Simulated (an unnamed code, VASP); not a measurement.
GaN: VASP beside the unnamed code

```
Ga N
1.0
     3.18900    0.00000    0.00000
    -1.59450    2.76176    0.00000
     0.00000    0.00000    5.18500
Ga N
2 2
Direct
  0.33333 0.66667 0.00000
  0.66667 0.33333 0.50000
  0.33333 0.66667 0.37700
  0.66667 0.33333 0.87700
```

Alike in both runs: task relaxation of cell and atoms; functional PBE; k mesh 8 × 8 × 5; no spin polarisation.

```csv
,VASP,unnamed code
version,VASP 6.6.1,unnamed code
potentials or method,"VASP PAW PBE potentials, release 64 (Ga_d, N)","scalar-relativistic, plane waves, PAW"
plane-wave cutoff (eV),600,420
occupations,"gaussian, width 0.01 eV",fixed
valence electrons in the cell,36,36
```

```tsv
	VASP	unnamed code	unnamed code less VASP
gap on the k mesh at the Fermi level, each at its own relaxed structure (eV)	1.72	1.71	-0.005
relaxed volume (Å³/atom)	11.76	11.76	+0.001
relaxed length of the cell vector where the two differ most in proportion (Å)	3.218	3.218	+0.0003
```

How long it took:

- unnamed code: 22 s of wall time on 1 thread of an Intel Xeon at 2.3 GHz, started by `dft run input.yaml --threads 1 --pin off --max-ram 4096MiB --backend cpu --events-out ev --progress --plain --runs-dir out`.

Each run was timed once on a shared host, so it is rough. The unnamed code's time covers its whole relaxation, of 7 steps. The unnamed code was a development build.
